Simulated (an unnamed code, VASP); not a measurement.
C in VASP and in the unnamed code

The input INCAR:

```
SYSTEM = C
PREC = Accurate ; ENCUT = 600
EDIFF = 1E-6 ; ISMEAR = 0
SIGMA = 0.02 ; LREAL = .FALSE.
LASPH = .TRUE. ; NELM = 100
ALGO = Normal ; ISIF = 3
LWAVE = .FALSE. ; LCHARG = .FALSE.
GGA = PE ; IBRION = 2
NSW = 100 ; EDIFFG = -0.005
```

The input KPOINTS:

```
Automatic mesh
0
G
  14 14 8
  0 0 0
```

Contents of POSCAR:

```
C
1.0
    2.1273203072     -1.2282824400      0.0000000000
    2.1273203072      1.2282824400      0.0000000000
   -1.3790696309      0.0000000000      3.5028300786
C
2
Direct
    0.8333555300      0.8333555300      0.0000930400
    0.1666444700      0.1666444700      0.9999069600
```

Input for the unnamed code:

```yaml
crystal:
  lattice:
    - [2.1273203072, -1.22828244, 0.0]
    - [2.1273203072, 1.22828244, 0.0]
    - [-1.3790696309, 0.0, 3.5028300786]
  atoms:
    - { symbol: C, position: [0.83335553, 0.83335553, 9.304e-05] }
    - { symbol: C, position: [0.16664447, 0.16664447, 0.99990696] }
basis:
  ecutwfc: 420
kpoints:
  mp_grid: { grid: [14, 14, 8] }
hamiltonian:
  xc: pbe
  pseudopotentials: { kind: paw, paw: { folder: soft_1 } }
scf:
  occupations: { method: gaussian, width: 0.02 }
output:
  forces: true
  stress: true
  eigenvalues: true
relax:
  adjacent_minimum: "off"
  f_tol: 0.005
  max_steps: 80
  cell: { stress_tol: 0.05 }
```

Alike in both runs: task relaxation of cell and atoms; functional PBE; k mesh 14 × 14 × 8; occupations gaussian, width 0.02 eV; no spin polarisation.

|  | VASP | unnamed code |
| --- | --- | --- |
| version | VASP 6.6.1 | unnamed code |
| potentials or method | VASP PAW PBE potentials, release 64 (C), cutoff 600 eV | scalar-relativistic, plane waves, PAW |
| valence electrons in the cell | 8 | 8 |

```csv
,VASP,unnamed code,unnamed code less VASP
"gap on the k mesh at the Fermi level, each at its own relaxed structure (eV)",1.05,1.12,+0.066
relaxed volume (Å³/atom),10.60,11.28,+0.680
relaxed cell length with the largest relative difference (Å),4.261,4.511,+0.2493
```

One of these differences is far larger than is usual between the two programs; its cause wasn't traced.

Noted on VASP's run: the volume moved by over 15 %.

Time and hardware:

- unnamed code: 50 s of wall time on 4 threads of an Arm Neoverse N1, started by `dft run input.yaml --threads 4 --pin off --max-ram 12288MiB --backend cpu --events-out ev --progress --plain --runs-dir out`.

Each run was timed once on a shared host, so it is rough. The unnamed code's time covers its whole relaxation, of 21 steps. The unnamed code was a development build.
